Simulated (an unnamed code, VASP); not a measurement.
**Two plane-wave programs on Si3N**

The input INCAR:

```
SYSTEM = Si3N
PREC = Accurate
ENCUT = 520
EDIFF = 1E-6
ISMEAR = 0
SIGMA = 0.05
LREAL = .FALSE.
LASPH = .TRUE.
NELM = 60
ALGO = Normal
ISIF = 2
LWAVE = .FALSE.
LCHARG = .FALSE.
LDIPOL = .TRUE.
IDIPOL = 3
DIPOL = 0.5 0.5 0.367
GGA = PE
IVDW = 12
NBANDS = 27
```

Contents of KPOINTS:

```
regular mesh
0
G
  9 9 1
  0 0 0
```

File POSCAR:

```
Si3N
1.0
    3.8155170197      0.0000000000      0.0000000000
   -1.9077585099      3.3043346676      0.0000000000
    0.0000000000      0.0000000000     25.7913833664
Si N
6 2
Direct
    0.6666666667      0.3333333333      0.1550905565
    0.3333333333      0.6666666667      0.1859793801
    0.3333333333      0.6666666667      0.2774751471
    0.6666666667      0.3333333333      0.3070263804
    0.6666666667      0.3333333333      0.3997350368
    0.3333333333      0.6666666667      0.4261649408
    0.6666666667      1.3333333333      0.5696237056
    0.6666666667      1.3333333333      0.6122736087
```

Input for the unnamed code:

```yaml
crystal:
  lattice:
    - [3.8155170197, 0.0, 0.0]
    - [-1.9077585099, 3.3043346676, 0.0]
    - [0.0, 0.0, 25.7913833664]
  atoms:
    - { symbol: Si, position: [0.6666666667, 0.3333333333, 0.1550905565] }
    - { symbol: Si, position: [0.3333333333, 0.6666666667, 0.1859793801] }
    - { symbol: Si, position: [0.3333333333, 0.6666666667, 0.2774751471] }
    - { symbol: Si, position: [0.6666666667, 0.3333333333, 0.3070263804] }
    - { symbol: Si, position: [0.6666666667, 0.3333333333, 0.3997350368] }
    - { symbol: Si, position: [0.3333333333, 0.6666666667, 0.4261649408] }
    - { symbol: "N", position: [0.6666666667, 1.3333333333, 0.5696237056] }
    - { symbol: "N", position: [0.6666666667, 1.3333333333, 0.6122736087] }
basis:
  ecutwfc: 420
kpoints:
  mp_grid: { grid: [9, 9, 1] }
hamiltonian:
  xc: pbe
  pseudopotentials: { kind: paw, paw: { folder: soft_1 } }
  dispersion: d3bj
scf:
  occupations: { method: gaussian, width: 0.05 }
output:
  forces: true
  eigenvalues: true
efield:
  axis: 3
  dipole_correction: true
  ramp_width: 0.04
```

Alike in both runs: task single point; functional PBE; dispersion D3(BJ); k mesh 9 × 9 × 1; occupations gaussian, width 0.05 eV; no spin polarisation.

|  | VASP | unnamed code |
| --- | --- | --- |
| version | VASP 6.6.1 | unnamed code |
| potentials or method | VASP PAW PBE potentials, release 64 (Si, N) | scalar-relativistic, plane waves, PAW |
| plane-wave cutoff (eV) | 520 | 420 |
| valence electrons in the cell | 34 | 34 |

```csv
,VASP,unnamed code,unnamed code less VASP
gap on the k mesh at the Fermi level (eV),none,none,-
rms of the force components (eV/Å),0.644,0.191,-0.4535
```

Atom by atom the forces differ by 0.520 eV/Å (rms over components). A gap of «none» marks a metal or a gap that the smearing closes. One of these differences is far larger than is usual between the two programs; its cause wasn't traced.

Noted on VASP's run: the standard files for N, O and F lose accuracy on very short bonds.

Time and hardware:

- unnamed code: 11 s of wall time on 1 thread of an Arm Neoverse V2, started by `dft run input.yaml --threads 1 --pin off --max-ram 3072MiB --backend cpu --events-out ev --progress --plain --runs-dir out`.

Each time is that of a single run on a shared host, so it is rough. A run may also have computed things that aren't shown. The unnamed code was a development build. These times show the scale of the cost.
